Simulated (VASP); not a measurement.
Wanted: the native input for a VASP 6.6.1 run.

```
Task                   : single point
Functional             : PBE
Potentials or basis    : VASP PAW PBE potentials, release 64 (Co, O)
Cutoff                 : 520 eV
k mesh                 : 12 × 12 × 12
Occupations            : gaussian, width 0.01 eV
Spin                   : collinear spin, ferromagnetic start
Starting moments       : [2.88, 0.24] μB
Hubbard terms          : Co d U = 3.32 eV
Dipole correction      : no
Further INCAR settings : ALGO = Normal; EDIFF = 1e-07; NBANDS = 18
```

The structure of CoO lies in POSCAR:

```
CoO
1.0
    1.5369143856      0.8873379343      2.4734269497
   -1.5369143856      0.8873379343      2.4734269497
    0.0000000000     -1.7746758685      2.4734269497
Co O
1 1
Direct
    0.0000000000      0.0000000000      0.0000000000
    0.5000000000      0.5000000000      0.5000000000
```

One way to write it, as run:

INCAR

```
PREC     = Accurate       # precision mode
ENCUT    = 520            # plane-wave cutoff, eV
EDIFF    = 1E-7           # SCF threshold, eV
ISMEAR   = 0              # smearing method
SIGMA    = 0.01           # smearing width, eV
LREAL    = False          # projectors in reciprocal space
LASPH    = True           # aspherical terms in the spheres
NELM     = 150            # most SCF steps
ALGO     = Normal         # electronic algorithm
ISIF     = 2              # what is computed and relaxed
LWAVE    = False          # write WAVECAR
LCHARG   = False          # write CHGCAR
ISPIN    = 2              # spin polarisation
MAGMOM   = 2.88 0.24      # initial moments
LORBIT   = 11             # projections on sites
LMAXMIX  = 4              # l up to which the mixer works
LDAU     = True           # DFT+U
LDAUTYPE = 2            
LDAUL    = 2 -1           # shell
LDAUU    = 3.32 0         # U, eV
LDAUJ    = 0 0          
LDAUPRINT= 1            
GGA      = PE             # functional
NBANDS   = 18             # bands
```

KPOINTS

```
regular mesh
0
Gamma
  12 12 12
```

Potentials or basis: VASP PAW PBE potentials, release 64 (Co, O).

Launch:

```console
$ cat potpaw_PBE.64/Co/POTCAR potpaw_PBE.64/O/POTCAR > POTCAR
$ mpirun -np 1 vasp_std > vasp.out
```

It gave:

```json
{
  "Pressure": "-7.5 GPa",
  "Band gap on the k mesh": "zero (filled and empty bands overlap)",
  "Net moment": "3.00 μB per cell",
  "Site moments": "Co +2.73; O +0.25 μB",
  "Valence electrons inside the program's atomic spheres": "Co 7.73; O 4.98"
}
```

Caveat: the cell stands under tension; a cell with one magnetic atom can't hold antiferromagnetic order, which such compounds often take.

It took 94 s on 1 thread of Intel(R) Xeon(R) Platinum 8488C (Sapphire Rapids) (shared host), peak memory 0.22 GiB.
